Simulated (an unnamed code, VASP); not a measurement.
## Two plane-wave programs on Li2WN2

```xyz
5
Lattice="-1.8199 1.8199 3.1097 1.8199 -1.8199 3.1097 1.8199 1.8199 -3.1097" Properties=species:S:1:pos:R:3 pbc="T T T"
Li    0.0000    0.0000    2.2044
Li    0.0000    0.0000    4.0151
W     0.0000    0.0000    0.0000
N     0.0000    1.8199    1.5549
N     1.8199    0.0000    1.5549
```

Change from the starting cell: species swapped into the ErSi2Os2 type (I4/mmm, No. 139).

Alike in both runs: functional PBE; k mesh 6 × 6 × 6; occupations gaussian, width 0.1 eV; collinear spin.

The unnamed code relaxed the structure, and its values are those at the end. VASP's run is a single point on that final structure, the one shown.

```csv
,VASP,unnamed code
version,VASP 6.6.1,unnamed code
potentials or method,"VASP PAW PBE potentials, release 64 (Li_sv, W_sv, N)","scalar-relativistic, plane waves, PAW"
plane-wave cutoff (eV),520,420
valence electrons in the cell,30,30
```

The unnamed code gave:

```
gap on the k mesh at the Fermi level (eV) : none
rms of the force components (eV/Å)        : 0.003
```

Problem. Estimate VASP's values.

Solution. gap on the k mesh at the Fermi level (eV): none; rms of the force components (eV/Å): 0.032.

A gap of «none» marks a metal or a gap that the smearing closes. The unnamed code's warnings: no starting moments.

The k mesh is coarse, so the values compare programs but aren't converged. Neither program's run includes spin-orbit coupling. Noted on VASP's run: the cutoff is under 1.25 times that of the potentials, so the pressure is a little rough.

Time and hardware:

|  | unnamed code | VASP |
| --- | --- | --- |
| wall time | 63 s | not given |
| run on | 1 thread | 1 core |
| processor | Arm Neoverse V2 | Intel Xeon 6975P-C (Granite Rapids) |
| launch command | `dft run input.yaml --threads 1 --pin off --max-ram 2048MiB --backend cpu --events-out ev --progress --plain --runs-dir out` | `mpirun -np 1 vasp_std > vasp.out` |

Each time is that of a single run on a host shared with other jobs, which can slow it. The unnamed code's time covers its whole relaxation, of 11 steps. The unnamed code was a development build. These times show the scale of the cost.
